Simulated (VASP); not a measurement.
# CuWO4 (P-1) in VASP: single point with LDA

Aim: the single point of CuWO4 with LDA.

Program: VASP 6.6.1. These are calculated values, not measurements. Logs are shortened: lines on timing, memory, paths and dates and some standing lists are left out, and cuts for length are marked.

## (1) The cell of the first run

The typed cell holds 12 atoms: a = 4.695 Å, b = 4.876 Å, c = 5.832 Å, α = 88.36°, β = 82.93°, γ = 87.61°.

## (2) Single point, LDA

INCAR reads:

```
PREC = Accurate ; ENCUT = 600
EDIFF = 1E-6 ; ISMEAR = 0
SIGMA = 0.1 ; LREAL = F
LASPH = T ; NELM = 120
ALGO = Normal ; ISIF = 2
LWAVE = F ; LCHARG = T
GGA = CA ; LELF = T
LVHAR = T ; NBANDS = 61
GGA_COMPAT = F
```

KPOINTS reads:

```
regular mesh
0
Gamma
  4 4 4
```

POSCAR reads:

```
CuWO4
1.0
    4.6950000000      0.0000000000      0.0000000000
    0.2033354100      4.8717584800      0.0000000000
    0.7178135000      0.1370943900      5.7860325700
Cu W O
2 2 8
Direct
    0.4956000000      0.7544000000      0.6596000000
    0.5044000000      0.2456000000      0.3404000000
    0.0210900000      0.7459900000      0.1734600000
    0.9789100000      0.2540100000      0.8265400000
    0.2510000000      0.5740000000      0.3543000000
    0.7490000000      0.4260000000      0.6457000000
    0.2170000000      0.5700000000      0.8825000000
    0.7830000000      0.4300000000      0.1175000000
    0.7340000000      0.9040000000      0.3803000000
    0.2660000000      0.0960000000      0.6197000000
    0.7830000000      0.9470000000      0.9075000000
    0.2170000000      0.0530000000      0.0925000000
```

Potentials or basis: VASP PAW LDA potentials, release 64 (Cu, W_sv, O).

The run is started by

```
$ cat potpaw_LDA.64/Cu/POTCAR potpaw_LDA.64/W_sv/POTCAR potpaw_LDA.64/O/POTCAR > POTCAR
$ mpirun -np 1 vasp_std > vasp.out
```

OUTCAR:

```text
PREC = Accurate
   ENCUT = 600
   EDIFF = 1E-6
   ISMEAR = 0
   LREAL = F
   LASPH = T
   NELM = 120
   ISIF = 2
   GGA = CA

 ion  position               nearest neighbor table
   1  0.496  0.754  0.660-   6 1.95   7 1.95  10 1.97   9 2.00  11 2.34
   2  0.504  0.246  0.340-   5 1.95   8 1.95   9 1.97  10 2.00  12 2.34
   3  0.021  0.746  0.173-   5 1.77  12 1.81   9 1.85   8 2.00   7 2.02  11 2.21   4 3.17   4 3.21

   4  0.979  0.254  0.827-   6 1.77  11 1.81  10 1.85   7 2.00   8 2.02  12 2.21   3 3.17   3 3.21

   5  0.251  0.574  0.354-   3 1.77   2 1.95
   6  0.749  0.426  0.646-   4 1.77   1 1.95
   7  0.217  0.570  0.883-   1 1.95   4 2.00   3 2.02
   8  0.783  0.430  0.117-   2 1.95   3 2.00   4 2.02
   9  0.734  0.904  0.380-   3 1.85   2 1.97   1 2.00
  10  0.266  0.096  0.620-   4 1.85   1 1.97   2 2.00
  11  0.783  0.947  0.907-   4 1.81   3 2.21   1 2.34
  12  0.217  0.053  0.093-   3 1.81   4 2.21   2 2.34

  LATTYP: Found a triclinic cell.
 ALAT       =     4.6950000000
 B/A-ratio  =     2.4311792294
 C/A-ratio  =     3.5769526733
 COS(alpha) =     0.0035004376
 COS(beta)  =     0.6567285032
 COS(gamma) =     0.7419453602

  Lattice vectors:

 A1 = (  -4.6950000000,   0.0000000000,   0.0000000000)
 A2 = (  -8.4688510900,   5.0088528700,   5.7860325700)
 A3 = ( -11.0289624100,  -5.1459472600, -11.5720651400)

Analysis of symmetry for initial positions (statically):
=====================================================================
 Subroutine PRICEL returns:
 Original cell was already a primitive cell.

 Routine SETGRP: Setting up the symmetry group for a
 triclinic supercell.

 Subroutine GETGRP returns: Found  2 space group operations
 (whereof  2 operations were pure point group operations)
 out of a pool of  2 trial point group operations.

The static configuration has the point symmetry S_2 .

Analysis of symmetry for dynamics (positions and initial velocities):
=====================================================================
 Subroutine PRICEL returns:
 Original cell was already a primitive cell.

 Routine SETGRP: Setting up the symmetry group for a
 triclinic supercell.

 Subroutine GETGRP returns: Found  2 space group operations
 (whereof  2 operations were pure point group operations)
 out of a pool of  2 trial point group operations.
[... 129 lines left out ...]
   POTIM  = 0.5000    time-step for ionic-motion
   TEBEG  =    0.0;   TEEND  =   0.0 temperature during run
   PSTRESS=    0.0 pullay stress
   NELECT =      98.0000    total number of electrons
   NUPDOWN=      -1.0000    fix difference up-down
   EMIN   =  10.00;   EMAX   =-10.00  energy-range for DOS
   EFERMI =   0.00;   METHOD = LEGACY
   ISMEAR =     0;   SIGMA  =   0.10  broadening in eV -4-tet -1-fermi 0-gaus
   EFERMI_NEDOS =   21; number of points for ismear=-14 and -15
   IALGO  =     38    algorithm
   IMIX   =      4    mixing-type and parameters
     AMIX     =   0.40;   BMIX     =  1.00
     AMIX_MAG =   1.60;   BMIX_MAG =  1.00
  volume/ion in A,a.u.               =      11.03        74.42
  Fermi-wavevector in a.u.,A,eV,Ry     =   1.481095  2.798863 29.846298  2.193641
  Thomas-Fermi vector in A             =   2.595047
   LORBIT       =      0    0 simple, 1 ext, 2 COOP (PROOUT), +10 PAW based schemes
   GGA     = CA    functional components
   LHFCALC =     F    Hartree Fock is set to
   AEXX    =    0.0000 exact exchange contribution
   IVDW    =     0    specifies the selected vdW correction
   LEPSILON=     F    determine dielectric tensor
   LRPA    =     F    only Hartree local field effects (RPA)
 non-spin polarized calculation
 Gauss-broadening in eV      SIGMA  =   0.10
  energy-cutoff  :      600.00
  volume of cell :      132.34
 maximum number of plane-waves:      4429
 NGX is ok and might be reduce to    40

 number of electron      98.0000001 magnetization

 Free energy of the ion-electron system (eV)
  ---------------------------------------------------
  ext. energy  EPLUGINS =         0.00000000
  ---------------------------------------------------
  free energy    TOTEN  =      -102.24439920 eV

  energy without entropy =     -102.21946288  energy(sigma->0) =     -102.23193104

 E-fermi :   4.1159     XC(G=0): -11.8783

 val. band max:        4.1124869244   @ k =  -0.2500   0.2500   0.0000
 cond. band min:       4.1211105982   @ k =   0.5000   0.5000  -0.0000
 fundamental gap:      0.0086236738
 Fermi energy:         4.1159107014

 k-point     1 :       0.0000    0.0000    0.0000
  band No.  band energies     occupation
      1     -70.4462      2.00000
      2     -70.4365      2.00000
      3     -35.1893      2.00000
      4     -35.0654      2.00000
      5     -35.0636      2.00000
      6     -35.0102      2.00000
[... 1525 lines left out ...]
     60      11.8257      0.00000
     61      12.5139      0.00000

 [... further k-points ...]

------------------------ aborting loop because EDIFF is reached ----------------------------------------

  FORCE on cell =-STRESS in cart. coord.  units (eV):
  Direction    XX          YY          ZZ          XY          YZ          ZX
  --------------------------------------------------------------------------------------
  -------------------------------------------------------------------------------------
  Total       -3.3906738     -2.8866989     -2.7132330      1.1543402      0.4966858      0.8598524
  in kB      -41.0482240    -34.9469963    -32.8469810     13.9746894      6.0129848     10.4095576
  external PRESSURE =     -36.2807338 kB  Pullay stress =       0.0000000 kB

 VOLUME and BASIS-vectors are now :
 -----------------------------------------------------------------------------
  energy-cutoff  :      600.00
  volume of cell :      132.34
      direct lattice vectors                 reciprocal lattice vectors
     4.695000000  0.000000000  0.000000000     0.212992545 -0.008889793 -0.026213158
     0.203335410  4.871758480  0.000000000     0.000000000  0.205264691 -0.004863546
     0.717813500  0.137094390  5.786032570     0.000000000  0.000000000  0.172829998

 POSITION                                       TOTAL-FORCE (eV/Angst)
 -----------------------------------------------------------------------------------
      2.95371      3.76568      3.81647         0.089433     -0.385141      0.009725
      2.66244      1.24317      1.96957        -0.089433      0.385141     -0.009725
      0.37522      3.65806      1.00365        -0.533574     -0.200315     -0.456256
      5.24093      1.35079      4.78239         0.533574      0.200315      0.456256
      1.54948      2.84496      2.04999         0.620032     -0.588985      0.429220
      4.06667      2.16389      3.73604        -0.620032      0.588985     -0.429220
      1.76819      2.89789      5.10617         0.027465      0.229805     -0.198590
      3.84796      2.11096      0.67986        -0.027465     -0.229805      0.198590
      3.90293      4.45621      2.20043        -0.492755      0.255133      0.392132
      1.71322      0.55265      3.58560         0.492755     -0.255133     -0.392132
      4.52016      4.73797      5.25082        -0.298351     -0.598647      0.200059
      1.09599      0.27088      0.53521         0.298351      0.598647     -0.200059
 -----------------------------------------------------------------------------------
    total drift:                                0.000000     -0.000000      0.000000

  FREE ENERGIE OF THE ION-ELECTRON SYSTEM (eV)
  ---------------------------------------------------
  free  energy   TOTEN  =      -102.2443991987 eV

  energy  without entropy=     -102.2194628808  energy(sigma->0) =     -102.23193104
```

It took 12 min on 1 thread of Oxide Virtual Turin-like, shared host; peak memory 0.37 GiB.

What came out:

```
Free energy            : -102.2444 eV
Pressure               : -3.6 GPa
Largest force          : 0.957 eV/Å
Band gap on the k mesh : zero (bands 49 and 50 overlap by 0.36 eV)
```

Forces in eV/Å, atoms in the order of the input:
```
Cu   0.089 -0.385  0.010
Cu  -0.089  0.385 -0.010
W   -0.534 -0.200 -0.456
W    0.534  0.200  0.456
O    0.620 -0.589  0.429
O   -0.620  0.589 -0.429
O    0.027  0.230 -0.199
O   -0.027 -0.230  0.199
O   -0.493  0.255  0.392
O    0.493 -0.255 -0.392
O   -0.298 -0.599  0.200
O    0.298  0.599 -0.200
```

Caveat: the cell stands under tension; spin-orbit coupling is left out, which moves the levels of the heavy elements; semilocal functionals often make such compounds metallic where correlation or magnetic order opens a gap, which also shifts bond lengths. With open d or f shells a metallic result of LDA can be an artefact of self-interaction; +U or a hybrid may open a gap.
